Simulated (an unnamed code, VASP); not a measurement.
# One calculation of Li6Ru, two programs

Contents of INCAR:

```
  PREC = Accurate
  ENCUT = 600
  EDIFF = 1E-6
  ISMEAR = 0
  SIGMA = 0.1
  LREAL = F
  LASPH = T
  NELM = 60
  ALGO = Normal
  ISIF = 3
  LWAVE = F
  LCHARG = F
  GGA = PE
  IBRION = 2
  NSW = 90
  EDIFFG = -0.04
```

File KPOINTS:

```
regular mesh
0
Gamma
  4 4 4
```

File POSCAR:

```
Li6Ru
1.0
    0.0000000000      3.4851612900      3.4851612900
    3.4851612900      0.0000000000      3.4851612900
    3.4851612900      3.4851612900      0.0000000000
Li Ru
6 1
Direct
    0.5000000000      0.5000000000      0.0000000000
    0.5000000000      0.0000000000      0.5000000000
    0.0000000000      0.0000000000      0.5000000000
    0.0000000000      0.5000000000      0.0000000000
    0.0000000000      0.5000000000      0.5000000000
    0.5000000000      0.0000000000      0.0000000000
    0.0000000000      0.0000000000      0.0000000000
```

Input for the unnamed code:

```yaml
crystal:
  lattice:
    - [0.0, 3.48516129, 3.48516129]
    - [3.48516129, 0.0, 3.48516129]
    - [3.48516129, 3.48516129, 0.0]
  atoms:
    - { symbol: Li, position: [0.5, 0.5, 0.0] }
    - { symbol: Li, position: [0.5, 0.0, 0.5] }
    - { symbol: Li, position: [0.0, 0.0, 0.5] }
    - { symbol: Li, position: [0.0, 0.5, 0.0] }
    - { symbol: Li, position: [0.0, 0.5, 0.5] }
    - { symbol: Li, position: [0.5, 0.0, 0.0] }
    - { symbol: Ru, position: [0.0, 0.0, 0.0] }
basis:
  ecutwfc: 420
kpoints:
  mp_grid: { grid: [4, 4, 4] }
hamiltonian:
  xc: pbe
scf:
  occupations: { method: gaussian, width: 0.1 }
  lower_state_search: "off"
output:
  forces: true
  stress: true
  eigenvalues: true
relax:
  adjacent_minimum: "off"
  f_tol: 0.04
  max_steps: 70
  cell: { stress_tol: 0.4 }
```

Change from the starting cell: species swapped into the Zn6Mo type (Fm-3m, No. 225).

Alike in both runs: task relaxation of cell and atoms; functional PBE; k mesh 4 × 4 × 4; occupations gaussian, width 0.1 eV; no spin polarisation.

```csv
,VASP,unnamed code
version,VASP 6.6.1,unnamed code
potentials or method,"VASP PAW PBE potentials, release 64 (Li_sv, Ru_pv)","scalar-relativistic, plane waves, PAW"
plane-wave cutoff (eV),600,420
valence electrons in the cell,32,34
```

|  | VASP | unnamed code | unnamed code less VASP |
| --- | --- | --- | --- |
| gap on the k mesh at the Fermi level, each at its own relaxed structure (eV) | none | none | - |
| relaxed volume (Å³/atom) | 16.45 | 16.67 | +0.217 |
| relaxed length of the cell vector where the two differ most in proportion (Å) | 5.461 | 5.485 | +0.0239 |

A gap of «none» marks a metal or a gap that the smearing closes. VASP's potentials hold 32 valence electrons a cell and the unnamed code's 34, so a difference there can come from the potentials and not from the codes.

The k mesh is coarse, so the values compare programs but aren't converged. Noted on VASP's run: the cutoff is under 1.25 times that of the potentials, so the pressure is a little rough; the volume moved by over 15 %.

Cost of the runs:

|  | unnamed code | VASP |
| --- | --- | --- |
| wall time | 11 s | not given |
| run on | 1 thread | 1 core |
| processor | Arm Neoverse V1 | Intel Xeon Platinum 8488C (Sapphire Rapids) |
| launch command | `dft run input.yaml --threads 1 --pin off --max-ram 2048MiB --backend cpu --events-out ev --progress --plain --runs-dir out` | `mpirun -np 1 vasp_std > vasp.out` |

Each run was timed once on a shared host, so it is rough. The unnamed code's time covers its whole relaxation, of 7 steps. The unnamed code was a development build. These times show the scale of the cost.
